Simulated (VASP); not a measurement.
**TiO2: electric field gradients with LDA**

The system is TiO2.

```xyz
6
Lattice="-1.8925 1.8925 4.6619 1.8925 -1.8925 4.6619 1.8925 1.8925 -4.6619" Properties=species:S:1:pos:R:3 pbc="T T T"
Ti    0.0000    0.0000    0.0000
Ti    0.0000    1.8925    2.3309
O     0.0000    0.0000    1.9263
O     0.0000    1.8925    4.2572
O     0.0000    1.8925    0.4046
O     0.0000    0.0000    7.3974
```

This cell differs from its parent crystal: zz strain of -2 %.

| Quantity | Value |
| --- | --- |
| Program | VASP 6.6.1 |
| Task | electric field gradients |
| Functional | LDA |
| Potentials or basis | VASP PAW LDA potentials, release 64 (Ti_sv, O) |
| Cutoff | 520 eV |
| k mesh | 13 × 13 × 13 |
| Occupations | fermi-dirac, width 0.08 eV |
| Spin | no spin polarisation |
| Dipole correction | no |
| Further INCAR settings | ALGO = Normal; EDIFF = 1e-08; NBANDS = 33 |

```json
{"Pressure": "0.3 GPa", "Largest force": "0.592 eV/Å", "Band gap on the k mesh": "2.07 eV (least direct gap 2.36 eV)", "Largest electric field gradient by atom": "Ti -21.4; O -14.0 V/Å²"}
```

Forces on the atoms (eV/Å):
```
Ti   0.000  0.000  0.000
Ti   0.000  0.000  0.000
O    0.000  0.000  0.592
O    0.000  0.000  0.592
O    0.000  0.000 -0.592
O    0.000  0.000 -0.592
```

Stress tensor (GPa, compression positive):
```
-3.13  0.00  0.00
 0.00 -3.13  0.00
 0.00  0.00  7.06
```

Levels at points of the mesh, in eV from the valence-band top:
```
           k point  band 20  band 21  band 22  band 23  band 24  band 25  band 26  band 27  band 28  band 29
(0.00, 0.00, 0.00)    -0.66    -0.62    -0.62    -0.46    -0.46     2.07     2.93     4.15     4.15     4.16
```

Electric field gradients, principal values (V/Å²):
```tsv
atom	least	middle	greatest (by size)
1 Ti	10.713	10.717	-21.431
2 Ti	10.713	10.717	-21.431
3 O	0.282	13.695	-13.977
4 O	0.282	13.695	-13.977
5 O	0.282	13.695	-13.977
6 O	0.282	13.695	-13.977
```

It took 11 min on 1 thread of Intel(R) Xeon(R) Processor (Emerald Rapids) (shared host), peak memory 0.45 GiB.

Caveat: the cell differs from its parent crystal (zz strain of -2 %); the stress differs along the axes, from -3 to 7 GPa; without QUAD_EFG the Cq values of the log hold for a quadrupole moment of 1 mb, not for the nuclei. A k mesh can miss the band edges.
